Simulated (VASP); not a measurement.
# Bi (Im-3m) in VASP: single point with PBEsol

Aim: the single point of Bi with PBEsol.

Program: VASP 6.6.1. These are calculated values, not measurements. Logs are shortened: lines on timing, memory, paths and dates and some standing lists are left out, and cuts for length are marked.

### 1 The cell of the first run

Symmetry: Im-3m, No. 229, cubic system. Conventional cell: a = 3.913 Å, b = 3.913 Å, c = 3.913 Å, α = 90.00°, β = 90.00°, γ = 90.00°. Within 4.5 Å of Bi (site symmetry m-3m) lie 14 Bi at 3.39 to 3.91 Å.

### 2 Single point, PBEsol

File INCAR:

```
SYSTEM = Bi
ALGO     = Normal         ! electronic algorithm
EDIFF    = 1E-6           ! SCF threshold, eV
ENCUT    = 520            ! plane-wave cutoff, eV
GGA      = PS             ! functional
ISIF     = 2              ! what is computed and relaxed
ISMEAR   = 0              ! smearing method
LASPH    = .TRUE.         ! aspherical terms in the spheres
LCHARG   = .FALSE.        ! write CHGCAR
LREAL    = .FALSE.        ! projectors in reciprocal space
LWAVE    = .FALSE.        ! write WAVECAR
NBANDS   = 14             ! bands
NELM     = 80             ! most SCF steps
PREC     = Accurate       ! precision mode
SIGMA    = 0.1            ! smearing width, eV
```

File KPOINTS:

```
k-points
0
G
  16 16 16
  0 0 0
```

File POSCAR:

```
Bi
1.0
   -1.9564471921      1.9564471921      1.9564471921
    1.9564471921     -1.9564471921      1.9564471921
    1.9564471921      1.9564471921     -1.9564471921
Bi
1
Direct
    0.0000000000      0.0000000000      0.0000000000
```

Potentials or basis: VASP PAW PBE potentials, release 64 (Bi_d).

On the command line:

```console
> cat potpaw_PBE.64/Bi_d/POTCAR > POTCAR
> mpirun -np 1 vasp_std > vasp.out
```

OUTCAR:

```text
SYSTEM = Bi
   EDIFF = 1E-6
   ENCUT = 520
   GGA = PS
   ISIF = 2
   ISMEAR = 0
   LASPH = .TRUE.
   LREAL = .FALSE.
   NELM = 80
   PREC = Accurate

 ion  position               nearest neighbor table
   1  0.000  0.000  0.000-

  LATTYP: Found a body centered cubic cell.
 ALAT       =     3.9128943842

  Lattice vectors:

 A1 = (  -1.9564471921,   1.9564471921,   1.9564471921)
 A2 = (   1.9564471921,  -1.9564471921,   1.9564471921)
 A3 = (   1.9564471921,   1.9564471921,  -1.9564471921)

Analysis of symmetry for initial positions (statically):
=====================================================================
 Subroutine PRICEL returns:
 Original cell was already a primitive cell.

 Routine SETGRP: Setting up the symmetry group for a
 body centered cubic supercell.

 Subroutine GETGRP returns: Found 48 space group operations
 (whereof 48 operations were pure point group operations)
 out of a pool of 48 trial point group operations.

The static configuration has the point symmetry O_h .

Analysis of symmetry for dynamics (positions and initial velocities):
=====================================================================
 Subroutine PRICEL returns:
 Original cell was already a primitive cell.

 Routine SETGRP: Setting up the symmetry group for a
 body centered cubic supercell.

 Subroutine GETGRP returns: Found 48 space group operations
 (whereof 48 operations were pure point group operations)
 out of a pool of 48 trial point group operations.

The dynamic configuration has the point symmetry O_h .

 Subroutine INISYM returns: Found 48 space group operations
 (whereof 48 operations are pure point group operations),
 and found     1 'primitive' translations

----------------------------------------------------------------------------------------

                                     Primitive cell

  volume of cell :      29.9547

  direct lattice vectors                    reciprocal lattice vectors
    -1.956447192  1.956447192  1.956447192     0.000000000  0.255565293  0.255565293
     1.956447192 -1.956447192  1.956447192     0.255565293  0.000000000  0.255565293
     1.956447192  1.956447192 -1.956447192     0.255565293  0.255565293  0.000000000

  length of vectors
     3.388665939  3.388665939  3.388665939     0.361423904  0.361423904  0.361423904

  position of ions in fractional coordinates (direct lattice)
     0.000000000  0.000000000  0.000000000

  ion indices of the primitive-cell ions
[... 77 lines left out ...]
   NSW    =      0    number of steps for IOM
   IBRION =     -1    ionic relax: 0-MD 1-quasi-New 2-CG
   NFREE  =      0    steps in history (QN), initial steepest desc. (CG)
   ISIF   =      2    stress and relaxation
   ISYM   =      2    0-nonsym 1-usesym 2-fastsym
   POTIM  = 0.5000    time-step for ionic-motion
   TEBEG  =    0.0;   TEEND  =   0.0 temperature during run
   PSTRESS=    0.0 pullay stress
   NELECT =      15.0000    total number of electrons
   NUPDOWN=      -1.0000    fix difference up-down
   EMIN   =  10.00;   EMAX   =-10.00  energy-range for DOS
   EFERMI =   0.00;   METHOD = LEGACY
   ISMEAR =     0;   SIGMA  =   0.10  broadening in eV -4-tet -1-fermi 0-gaus
   EFERMI_NEDOS =   21; number of points for ismear=-14 and -15
   IALGO  =     38    algorithm
   IMIX   =      4    mixing-type and parameters
     AMIX     =   0.40;   BMIX     =  1.00
     AMIX_MAG =   1.60;   BMIX_MAG =  1.00
  volume/ion in A,a.u.               =      29.95       202.14
  Fermi-wavevector in a.u.,A,eV,Ry     =   1.300021  2.456684 22.994598  1.690055
  Thomas-Fermi vector in A             =   2.431247
   LORBIT       =      0    0 simple, 1 ext, 2 COOP (PROOUT), +10 PAW based schemes
   GGA     = PS    functional components
   LHFCALC =     F    Hartree Fock is set to
   AEXX    =    0.0000 exact exchange contribution
   IVDW    =     0    specifies the selected vdW correction
   LEPSILON=     F    determine dielectric tensor
   LRPA    =     F    only Hartree local field effects (RPA)
 non-spin polarized calculation
 Gauss-broadening in eV      SIGMA  =   0.10
  energy-cutoff  :      520.00
  volume of cell :       29.95
 maximum number of plane-waves:       820
 NGX is ok and might be reduce to    28
   NGX = 13   NGY = 13   NGZ = 13

 number of electron      15.0000000 magnetization

 Free energy of the ion-electron system (eV)
  ---------------------------------------------------
  ext. energy  EPLUGINS =         0.00000000
  ---------------------------------------------------
  free energy    TOTEN  =        -4.21977483 eV

  energy without entropy =       -4.21623940  energy(sigma->0) =       -4.21800711

 E-fermi :   8.2113     XC(G=0): -10.6227

 val. band max:        8.1817253027   @ k =  -0.4375   0.5000   0.1250
 cond. band min:       8.2267384758   @ k =   0.3125   0.1250   0.0625
 fundamental gap:      0.0450131731
 Fermi energy:         8.2112772573

 k-point     1 :       0.0000    0.0000    0.0000
  band No.  band energies     occupation
      1     -14.7541      2.00000
      2     -14.7541      2.00000
      3     -14.7541      2.00000
      4     -14.6068      2.00000
      5     -14.6068      2.00000
      6      -5.5749      2.00000
      7      13.6251      0.00000
      8      13.6251      0.00000
      9      13.6251      0.00000
     10      17.8322      0.00000
     11      18.7135      0.00000
     12      18.7135      0.00000
     13      18.7135      0.00000
     14      20.1692      0.00000
[... 377 lines left out ...]
      1     -14.7691      2.00000
      2     -14.7089      2.00000
      3     -14.6298      2.00000
      4     -14.6219      2.00000
      5     -14.5673      2.00000
      6      -3.0643      2.00000
      7       5.1547      2.00000
      8       8.0813      1.93390
      9      11.2346      0.00000
     10      16.3240      0.00000
     11      17.7511      0.00000
     12      20.0733      0.00000
     13      22.2885      0.00000
     14      22.5796      0.00000

 [... further k-points ...]
[... 5 lines left out ...]
  --------------------------------------------------------------------------------------
  -------------------------------------------------------------------------------------
  Total       -0.0141047     -0.0141047     -0.0141047     -0.0000000     -0.0000000     -0.0000000
  in kB       -0.7544126     -0.7544126     -0.7544126     -0.0000000     -0.0000000     -0.0000000
  external PRESSURE =      -0.7544126 kB  Pullay stress =       0.0000000 kB

 VOLUME and BASIS-vectors are now :
 -----------------------------------------------------------------------------
  energy-cutoff  :      520.00
  volume of cell :       29.95
      direct lattice vectors                 reciprocal lattice vectors
    -1.956447192  1.956447192  1.956447192     0.000000000  0.255565293  0.255565293
     1.956447192 -1.956447192  1.956447192     0.255565293  0.000000000  0.255565293
     1.956447192  1.956447192 -1.956447192     0.255565293  0.255565293  0.000000000

 POSITION                                       TOTAL-FORCE (eV/Angst)
 -----------------------------------------------------------------------------------
      0.00000      0.00000      0.00000         0.000000     -0.000000      0.000000
 -----------------------------------------------------------------------------------
    total drift:                               -0.000000     -0.000000     -0.000000

  FREE ENERGIE OF THE ION-ELECTRON SYSTEM (eV)
  ---------------------------------------------------
  free  energy   TOTEN  =        -4.2197748314 eV

  energy  without entropy=       -4.2162393957  energy(sigma->0) =       -4.21800711
```

Run time: 73 s. Hardware: 1 thread of Intel Xeon Platinum 8259CL at 2.50GHz (Skylake/Cascade Lake), shared host; peak memory 0.19 GiB.

Results:

```yaml
Free_energy: -4.2198 eV
Pressure: -0.1 GPa
```

Caveat: the PAW data sets were made with another functional, which shifts forces and pressure a little; spin-orbit coupling is left out, which moves the levels of the heavy elements.
